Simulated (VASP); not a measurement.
# Hf4Si4HO16 (a cell with a defect) in VASP: notebook

Runs on Hf4Si4HO16 (a cell with a defect). Level: PBE. Tasks: single point.

All numbers are computed with VASP 6.6.1; they aren't measurements. Logs are shortened: lines on timing, memory, paths and dates and some standing lists are left out, and cuts for length are marked.

### 1 The cell of the first run

The cell holds a defect, 25 atoms: a = 6.647 Å, b = 6.647 Å, c = 6.015 Å, α = 90.00°, β = 90.00°, γ = 90.00°.

### 2 Single point, PBE

Contents of INCAR:

```
SYSTEM = Hf4Si4HO16
ALGO = Normal ; EDIFF = 1E-6
ENCUT = 520 ; GGA = PE
GGA_COMPAT = .False. ; ISIF = 2
ISMEAR = -1 ; LASPH = .True.
LCHARG = .False. ; LREAL = .False.
LWAVE = .False. ; NBANDS = 94
NELECT = 154.0 ; NELM = 120
PREC = Accurate ; SIGMA = 0.01
```

Contents of KPOINTS:

```
k-points
0
Gamma
  1 1 1
  0 0 0
```

Contents of POSCAR:

```
Hf4Si4HO16
1.0
    6.6465279200      0.0000000000      0.0000000000
    0.0000000000      6.6465279200      0.0000000000
    0.0000000000      0.0000000000      6.0147349600
Hf Si O H
4 4 16 1
Direct
    0.0041684922     -0.0144102306      0.0026147453
    0.5062485316      0.4827771791      0.5048716228
   -0.0297540313      0.4809602906      0.2451918513
    0.4977543222     -0.0092281264      0.7490138851
    0.0086297689      0.5000019619      0.7538009622
    0.5008114071     -0.0115305316      0.2520104394
    0.0035901452     -0.0124788462      0.4987529825
    0.5074100403      0.5077639093     -0.0081927134
    0.0043877044      0.7989309703      0.3268035937
    0.5108106128      0.3094808334      0.8279079682
    0.1784859726      0.4731848023      0.5625358428
    0.6929445051      0.0052982550      0.0832156368
    0.3182776068     -0.0069728136      0.0720050015
    0.8047293360      0.5346913521      0.6122532455
    0.0244675118      0.1696147242      0.3197382782
    0.4574860794      0.6848876669      0.8110684897
    0.3449540915      0.4770346319      0.1900354725
    0.8107532331     -0.0055498149      0.6677324981
    0.0542581035      0.6851076314      0.9226000874
    0.4724191394      0.1620808658      0.4412586785
    0.0006440957      0.3073443796      0.9263465534
    0.5083598596      0.7950561652      0.4152375818
    0.1851762326     -0.0072770325      0.6792136357
    0.7205920230      0.5810265219      0.0882131970
    0.7238412383      0.3430595685      0.3266173843
```

Potentials or basis: VASP PAW PBE potentials, release 64 (Hf_pv, Si, O, H).

Started as:

```
cat potpaw_PBE.64/Hf_pv/POTCAR potpaw_PBE.64/Si/POTCAR potpaw_PBE.64/O/POTCAR potpaw_PBE.64/H/POTCAR > POTCAR
mpirun -np 1 vasp_gam > vasp.out
```

OUTCAR:

```text
SYSTEM = Hf4Si4HO16
   EDIFF = 1E-6
   ENCUT = 520
   GGA = PE
   ISIF = 2
   ISMEAR = -1
   LASPH = .True.
   LREAL = .False.
   NELECT = 154.0
   NELM = 120
   PREC = Accurate

 ion  position               nearest neighbor table
   1  0.004  0.986  0.003-  19 2.08  12 2.13  13 2.13  21 2.19  15 2.27  23 2.29   9 2.31  18 2.39
                             7 2.98   7 3.03   3 3.61   4 3.62   3 3.66   4 3.70
   2  0.506  0.483  0.505-  25 2.03  14 2.11  22 2.14  17 2.18  20 2.18  11 2.21  10 2.26  16 2.30
                             8 2.93   8 3.09   3 3.46   4 3.59   4 3.68
   3  0.970  0.481  0.245-  25 1.94  24 2.02  15 2.15   9 2.18  21 2.25  11 2.36  19 2.43  14 2.49
                            17 2.51   5 2.97   5 3.07   8 3.44   2 3.46   1 3.61   1 3.66
   4  0.498  0.991  0.749-  16 2.08  23 2.12  18 2.14  10 2.17  20 2.18  13 2.28  22 2.39  12 2.39
                             6 2.99   6 3.03   2 3.59   1 3.62   2 3.68   1 3.70
   5  0.009  0.500  0.754-  14 1.62  11 1.62  19 1.62  21 1.65   3 2.97   3 3.07
   6  0.501  0.988  0.252-  22 1.62  13 1.63  20 1.63  12 1.64   4 2.99   4 3.03
   7  0.004  0.988  0.499-  23 1.62   9 1.63  15 1.63  18 1.64   1 2.98   1 3.03
   8  0.507  0.508  0.992-  24 1.61  17 1.62  16 1.64  10 1.65   2 2.93   2 3.09   3 3.44
   9  0.004  0.799  0.327-   7 1.63   3 2.18   1 2.31
  10  0.511  0.309  0.828-   8 1.65   4 2.17   2 2.26
  11  0.178  0.473  0.563-   5 1.62   2 2.21   3 2.36
  12  0.693  0.005  0.083-   6 1.64   1 2.13   4 2.39
  13  0.318  0.993  0.072-   6 1.63   1 2.13   4 2.28
  14  0.805  0.535  0.612-   5 1.62   2 2.11   3 2.49
  15  0.024  0.170  0.320-   7 1.63   3 2.15   1 2.27
  16  0.457  0.685  0.811-   8 1.64   4 2.08   2 2.30
  17  0.345  0.477  0.190-   8 1.62   2 2.18   3 2.51
  18  0.811  0.994  0.668-   7 1.64   4 2.14   1 2.39
  19  0.054  0.685  0.923-   5 1.62   1 2.08   3 2.43
  20  0.472  0.162  0.441-   6 1.63   2 2.18   4 2.18
  21  0.001  0.307  0.926-   5 1.65   1 2.19   3 2.25
  22  0.508  0.795  0.415-   6 1.62   2 2.14   4 2.39
  23  0.185  0.993  0.679-   7 1.62   4 2.12   1 2.29
  24  0.721  0.581  0.088-   8 1.61   3 2.02
  25  0.724  0.343  0.327-   3 1.94   2 2.03

  LATTYP: Found a simple tetragonal cell.
 ALAT       =     6.6465279200
 C/A-ratio  =     0.9049439094

  Lattice vectors:

 A1 = (   6.6465279200,   0.0000000000,   0.0000000000)
 A2 = (   0.0000000000,   6.6465279200,   0.0000000000)
 A3 = (   0.0000000000,   0.0000000000,   6.0147349600)

Analysis of symmetry for initial positions (statically):
=====================================================================
 Subroutine PRICEL returns:
 Original cell was already a primitive cell.

 Routine SETGRP: Setting up the symmetry group for a
 simple tetragonal supercell.

 Subroutine GETGRP returns: Found  1 space group operations
 (whereof  1 operations were pure point group operations)
 out of a pool of 16 trial point group operations.

The static configuration has the point symmetry C_1 .

Analysis of symmetry for dynamics (positions and initial velocities):
=====================================================================
 Subroutine PRICEL returns:
 Original cell was already a primitive cell.

 Routine SETGRP: Setting up the symmetry group for a
 simple tetragonal supercell.

 Subroutine GETGRP returns: Found  1 space group operations
 (whereof  1 operations were pure point group operations)
 out of a pool of 16 trial point group operations.

The dynamic configuration has the point symmetry C_1 .

 Subroutine INISYM returns: Found  1 space group operations
 (whereof  1 operations are pure point group operations),
 and found     1 'primitive' translations

----------------------------------------------------------------------------------------

                                     Primitive cell

  volume of cell :     265.7089

  direct lattice vectors                    reciprocal lattice vectors
     6.646527920  0.000000000  0.000000000     0.150454495  0.000000000  0.000000000
     0.000000000  6.646527920  0.000000000     0.000000000  0.150454495  0.000000000
     0.000000000  0.000000000  6.014734960     0.000000000  0.000000000  0.166258365

  length of vectors
     6.646527920  6.646527920  6.014734960     0.150454495  0.150454495  0.166258365

  position of ions in fractional coordinates (direct lattice)
     0.004168492  0.985589769  0.002614745
     0.506248532  0.482777179  0.504871623
     0.970245969  0.480960291  0.245191851
     0.497754322  0.990771874  0.749013885
     0.008629769  0.500001962  0.753800962
     0.500811407  0.988469468  0.252010439
[... 17 lines left out ...]
     0.720592023  0.581026522  0.088213197
     0.723841238  0.343059569  0.326617384

  ion indices of the primitive-cell ions
   primitive index   ion index
                 1           1
                 2           2
                 3           3
                 4           4
                 5           5
                 6           6
[... 17 lines left out ...]
                24          24
                25          25

----------------------------------------------------------------------------------------

 KPOINTS: k-points

Automatic generation of k-mesh.
 Grid dimensions read from file:
 generate k-points for:    1    1    1

 Generating k-lattice:

  Cartesian coordinates                     Fractional coordinates (reciprocal lattice)
     0.150454495  0.000000000  0.000000000     1.000000000  0.000000000  0.000000000
     0.000000000  0.150454495  0.000000000     0.000000000  1.000000000  0.000000000
     0.000000000  0.000000000  0.166258365     0.000000000  0.000000000  1.000000000

  Length of vectors
     0.150454495  0.150454495  0.166258365

  Shift w.r.t. Gamma in fractional coordinates (k-lattice)
     0.000000000  0.000000000  0.000000000

 Subroutine IBZKPT returns following result:
 ===========================================

 Found      1 irreducible k-points:

 Following reciprocal coordinates:
            Coordinates               Weight
  0.000000  0.000000  0.000000      1.000000
   k-points           NKPTS =      1   k-points in BZ     NKDIM =      1   number of bands    NBANDS=     94
   number of dos      NEDOS =    301   number of ions     NIONS =     25
   total plane-waves  NPLWV = 120000
   dimension x,y,z NGX =    50 NGY =   50 NGZ =   48
   dimension x,y,z NGXF=   100 NGYF=  100 NGZF=   96
   ions per type =               4   4  16   1
   NGX,Y,Z   is equivalent  to a cutoff of  12.51, 12.51, 13.27 a.u.
   NGXF,Y,Z  is equivalent  to a cutoff of  25.01, 25.01, 26.53 a.u.
 SYSTEM =  Hf4Si4HO16
   PREC   = accura    normal or accurate (medium, high low for compatibility)
   ISTART =      0    job   : 0-new  1-cont  2-samecut
   ICHARG =      2    charge: 1-file 2-atom 10-const
   ISPIN  =      1    spin polarized calculation?
   LNONCOLLINEAR =      F non collinear calculations
   LSORBIT =      F    spin-orbit coupling
   LASPH  =      T    aspherical Exc in radial PAW
   ENCUT  =  520.0 eV  38.22 Ry    6.18 a.u.  12.36 12.36 11.18*2*pi/ulx,y,z
   NELM   =    120;   NELMIN=  2; NELMDL= -5     # of ELM steps
   EDIFF  = 0.1E-05   stopping-criterion for ELM
   LREAL  =      F    real-space projection
   EDIFFG = 0.1E-04   stopping-criterion for IOM
   NSW    =      0    number of steps for IOM
   IBRION =     -1    ionic relax: 0-MD 1-quasi-New 2-CG
   NFREE  =      0    steps in history (QN), initial steepest desc. (CG)
   ISIF   =      2    stress and relaxation
   ISYM   =      2    0-nonsym 1-usesym 2-fastsym
   POTIM  = 0.5000    time-step for ionic-motion
   TEBEG  =    0.0;   TEEND  =   0.0 temperature during run
   PSTRESS=    0.0 pullay stress
   NELECT =     154.0000    total number of electrons
   NUPDOWN=      -1.0000    fix difference up-down
   EMIN   =  10.00;   EMAX   =-10.00  energy-range for DOS
   EFERMI =   0.00;   METHOD = LEGACY
   ISMEAR =    -1;   SIGMA  =   0.01  broadening in eV -4-tet -1-fermi 0-gaus
   EFERMI_NEDOS =   21; number of points for ismear=-14 and -15
   IALGO  =     38    algorithm
   IMIX   =      4    mixing-type and parameters
     AMIX     =   0.40;   BMIX     =  1.00
     AMIX_MAG =   1.60;   BMIX_MAG =  1.00
  volume/ion in A,a.u.               =      10.63        71.72
  Fermi-wavevector in a.u.,A,eV,Ry     =   1.364938  2.579359 25.348423  1.863057
  Thomas-Fermi vector in A             =   2.491210
   LORBIT       =      0    0 simple, 1 ext, 2 COOP (PROOUT), +10 PAW based schemes
   GGA     = PE    functional components
   LHFCALC =     F    Hartree Fock is set to
   AEXX    =    0.0000 exact exchange contribution
   IVDW    =     0    specifies the selected vdW correction
   LEPSILON=     F    determine dielectric tensor
   LRPA    =     F    only Hartree local field effects (RPA)
 non-spin polarized calculation
  energy-cutoff  :      520.00
  volume of cell :      265.71
 maximum number of plane-waves:      3592
 NGX is ok and might be reduce to    50
   NGX = 25   NGY = 25   NGZ = 23

 number of electron     154.0000017 magnetization

 Free energy of the ion-electron system (eV)
  ---------------------------------------------------
  ext. energy  EPLUGINS =         0.00000000
  ---------------------------------------------------
  free energy    TOTEN  =      -209.28992162 eV

  energy without entropy =     -209.28992162  energy(sigma->0) =     -209.28992162

 E-fermi :   4.6011     XC(G=0): -11.0719

 val. band max:        4.3536438889   @ k =   0.0000   0.0000   0.0000
 cond. band min:       8.4488923722   @ k =   0.0000   0.0000   0.0000
 fundamental gap:      4.0952484833
 Fermi energy:         4.6011484785

 k-point     1 :       0.0000    0.0000    0.0000
  band No.  band energies     occupation
      1     -26.7504      2.00000
      2     -26.6844      2.00000
      3     -26.6746      2.00000
      4     -26.6421      2.00000
      5     -26.6376      2.00000
      6     -26.5861      2.00000
[... 81 lines left out ...]
     88       9.6098      0.00000
     89       9.7585      0.00000
 [bands above 89 left out]

------------------------ aborting loop because EDIFF is reached ----------------------------------------

  FORCE on cell =-STRESS in cart. coord.  units (eV):
  Direction    XX          YY          ZZ          XY          YZ          ZX
  --------------------------------------------------------------------------------------
  -------------------------------------------------------------------------------------
  Total        4.5114323      7.7330376     21.0741825      1.0496505     -1.8111878     -0.0678583
  in kB       27.2031294     46.6288326    127.0735485      6.3292044    -10.9211384     -0.4091732
  external PRESSURE =      66.9685035 kB  Pullay stress =       0.0000000 kB

 VOLUME and BASIS-vectors are now :
 -----------------------------------------------------------------------------
  energy-cutoff  :      520.00
  volume of cell :      265.71
      direct lattice vectors                 reciprocal lattice vectors
     6.646527920  0.000000000  0.000000000     0.150454495  0.000000000  0.000000000
     0.000000000  6.646527920  0.000000000     0.000000000  0.150454495  0.000000000
     0.000000000  0.000000000  6.014734960     0.000000000  0.000000000  0.166258365

 POSITION                                       TOTAL-FORCE (eV/Angst)
 -----------------------------------------------------------------------------------
      0.02771      6.55075      0.01573         0.052303     -0.027269      0.029127
      3.36479      3.20879      3.03667        -0.060380      0.020498      0.030701
      6.44877      3.19672      1.47476        -0.105164      0.015852     -0.021607
      3.30834      6.58519      4.50512        -0.066473      0.012434     -0.014619
      0.05736      3.32328      4.53391         0.047714     -0.055321      0.041966
      3.32866      6.56989      1.51578        -0.005079     -0.000491      0.011134
[... 17 lines left out ...]
      4.78943      3.86181      0.53058         0.208013      0.034187      0.068956
      4.81103      2.28016      1.96452        -0.089801      0.029041     -0.132562
 -----------------------------------------------------------------------------------
    total drift:                               -0.000630      0.000492      0.000099

  FREE ENERGIE OF THE ION-ELECTRON SYSTEM (eV)
  ---------------------------------------------------
  free  energy   TOTEN  =      -209.2899216211 eV

  energy  without entropy=     -209.2899216210  energy(sigma->0) =     -209.28992162
```

Run time: 50 s. Hardware: 1 thread of Intel Xeon 8481C, shared host; peak memory 0.33 GiB.

What came out:

* Free energy: -209.2899 eV
* Largest force: 0.243 eV/Å

Forces on the atoms (eV/Å):
```
Hf   0.052 -0.027  0.029
Hf  -0.060  0.020  0.031
Hf  -0.105  0.016 -0.022
Hf  -0.066  0.012 -0.015
Si   0.048 -0.055  0.042
Si  -0.005  0.000  0.011
Si   0.004  0.004  0.020
Si   0.014 -0.032 -0.052
O    0.000 -0.112 -0.114
O    0.031 -0.090 -0.094
O    0.152 -0.006 -0.076
O    0.136  0.000 -0.093
O   -0.129  0.013 -0.105
O   -0.129 -0.099 -0.180
O   -0.067  0.130 -0.088
O    0.037  0.152 -0.118
O   -0.011  0.014  0.160
O   -0.139 -0.030  0.121
O   -0.029  0.174  0.065
O    0.032  0.093  0.171
O   -0.023 -0.095  0.120
O    0.001 -0.152  0.115
O    0.137  0.008  0.135
O    0.208  0.034  0.069
H   -0.090  0.029 -0.133
```

Caveat: the k points lie up to 1.04 Å⁻¹ apart, too coarse for converged energies, forces and pressures; the cell carries a net charge on a neutralising background, which shifts energy and pressure; the cell is charged against a uniform background, so pressure and absolute levels hang on convention; spin-orbit coupling is left out, which moves the levels of the heavy elements.

### 3 Single point, PBE

Contents of INCAR:

```
SYSTEM = Hf4Si4HO16
PREC = Accurate ; ENCUT = 520
EDIFF = 1E-6 ; ISMEAR = -1
SIGMA = 0.01 ; LREAL = .False.
LASPH = .True. ; NELM = 120
ALGO = Normal ; ISIF = 2
LWAVE = .False. ; LCHARG = .False.
GGA = PE ; NELECT = 154.0
NBANDS = 94 ; GGA_COMPAT = .False.
```

Contents of KPOINTS:

```
regular mesh
0
Gamma
  1 1 1
  0 0 0
```

Contents of POSCAR:

```
Hf4Si4HO16
1.0
    6.6465279200      0.0000000000      0.0000000000
    0.0000000000      6.6465279200      0.0000000000
    0.0000000000      0.0000000000      6.0147349600
Hf Si O H
4 4 16 1
Direct
   -0.0028088350     -0.0234373498      0.0024265408
    0.4961360337      0.4850872574      0.5056246069
   -0.0432537113      0.4787064823      0.2441839931
    0.4937531354     -0.0053470023      0.7547847129
    0.0097483981      0.4917561529      0.7522682263
    0.4979929431     -0.0096680554      0.2542474457
   -0.0018006394     -0.0153490666      0.5013394638
    0.5115213599      0.5128825217     -0.0069776973
    0.0039503332      0.7965321238      0.3273608917
    0.5154840303      0.3122964388      0.8334801173
    0.1838404976      0.4622145633      0.5671451897
    0.6863846891      0.0091840433      0.0809679900
    0.3111237965     -0.0017803280      0.0787969883
    0.8110326271      0.5127767522      0.5945784850
    0.0010011242      0.1695984751      0.3257004694
    0.4562368558      0.6873775383      0.8082025280
    0.3457403666      0.4833407816      0.1894505756
    0.8094942299     -0.0191644422      0.6764203289
    0.0591436619      0.6835290628      0.9103629730
    0.4816219895      0.1629720078      0.4462557399
   -0.0037169783      0.3038553399      0.9307073441
    0.5091866070      0.7946845426      0.4130343260
    0.1840398498     -0.0022873597      0.6761245553
    0.7271157299      0.6018029335      0.0700850499
    0.6936617217      0.3590790603      0.2861436142
```

Potentials or basis: VASP PAW PBE potentials, release 64 (Hf_pv, Si, O, H).

Started as:

```
cat potpaw_PBE.64/Hf_pv/POTCAR potpaw_PBE.64/Si/POTCAR potpaw_PBE.64/O/POTCAR potpaw_PBE.64/H/POTCAR > POTCAR
mpirun -np 1 vasp_gam > vasp.out
```

It took 57 s on 1 thread of Intel Xeon 8481C, shared host; peak memory 0.33 GiB.

Results (log left out):

```yaml
Free_energy: -209.3784 eV
Largest_force: 0.225 eV/Å
```

Forces on the atoms (eV/Å):
```
Hf   0.042 -0.025  0.002
Hf  -0.069  0.012  0.007
Hf  -0.052  0.028 -0.047
Hf  -0.046  0.007 -0.021
Si   0.001 -0.008  0.030
Si  -0.010  0.002  0.004
Si   0.006 -0.015  0.018
Si  -0.016 -0.004 -0.020
O   -0.022 -0.103 -0.125
O   -0.008 -0.116 -0.113
O    0.155  0.013 -0.106
O    0.127 -0.020 -0.110
O   -0.120 -0.010 -0.123
O   -0.133 -0.022 -0.128
O   -0.027  0.135 -0.121
O    0.021  0.123 -0.113
O   -0.005 -0.015  0.159
O   -0.126  0.009  0.113
O   -0.036  0.177  0.087
O    0.005  0.107  0.152
O   -0.015 -0.085  0.117
O   -0.006 -0.156  0.101
O    0.144  0.005  0.124
O    0.184 -0.063  0.112
H    0.007  0.025  0.002
```

Levels at points of the mesh, in eV from the Fermi level:
```csv
k point,band 74,band 75,band 76,band 77,band 78,band 79,band 80,band 81
"(0.00, 0.00, 0.00)",-1.74,-1.49,-1.37,-0.36,3.92,3.98,4.12,4.43
```

Caveat: the k points lie up to 1.04 Å⁻¹ apart, too coarse for converged energies, forces and pressures; the cell carries a net charge on a neutralising background, which shifts energy and pressure; the cell is charged against a uniform background, so pressure and absolute levels hang on convention; spin-orbit coupling is left out, which moves the levels of the heavy elements.
